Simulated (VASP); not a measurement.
Here is a VASP 6.6.1 calculation.

Contents of INCAR:

```
SYSTEM = SiS2
ALGO = Normal
EDIFF = 1E-6
ENCUT = 500
GGA = PE
GGA_COMPAT = .False.
ISIF = 2
ISMEAR = 0
LASPH = .True.
LCHARG = .True.
LELF = .True.
LREAL = .False.
LVHAR = .True.
LWAVE = .False.
NBANDS = 15
NELM = 120
PREC = Accurate
SIGMA = 0.01
```

File KPOINTS:

```
k-points
0
Gamma
  6 6 2
  0 0 0
```

The input POSCAR:

```
SiS2
1.0
    3.2811377179      0.0000000000      0.0000000000
   -1.6405688589      2.8415486170      0.0000000000
    0.0000000000      0.0000000000      5.8925371355
Si S
1 2
Direct
    0.0000000000      0.0000000000      0.0000000000
    0.3333333333      0.6666666667      0.2228893843
    0.6666666667      0.3333333333      0.7771106157
```

Potentials or basis: VASP PAW PBE potentials, release 64 (Si, S).

Run with:

```console
$ cat potpaw_PBE.64/Si/POTCAR potpaw_PBE.64/S/POTCAR > POTCAR
$ mpirun -np 1 vasp_std > vasp.out
```

Estimate the pressure.

2.3 GPa.

Estimate the largest force.

0.109 eV/Å.

Estimate the band gap on the k mesh.

1.40 eV (least direct gap 1.96 eV).

Stress tensor (GPa, compression positive):
```
2.15 0.00 0.00
0.00 2.15 0.00
0.00 0.00 2.65
```

Caveat: the k points lie up to 0.53 Å⁻¹ apart; this functional lacks dispersion, which binds the layers, so the pressure and a relaxed spacing across them are unreliable. A k mesh can miss the band edges.

Timing: the PBE single point behind this (3 atoms in its input) took 18 s on one MPI rank of Intel Xeon 8259CL. The host was shared, so the time is rough.
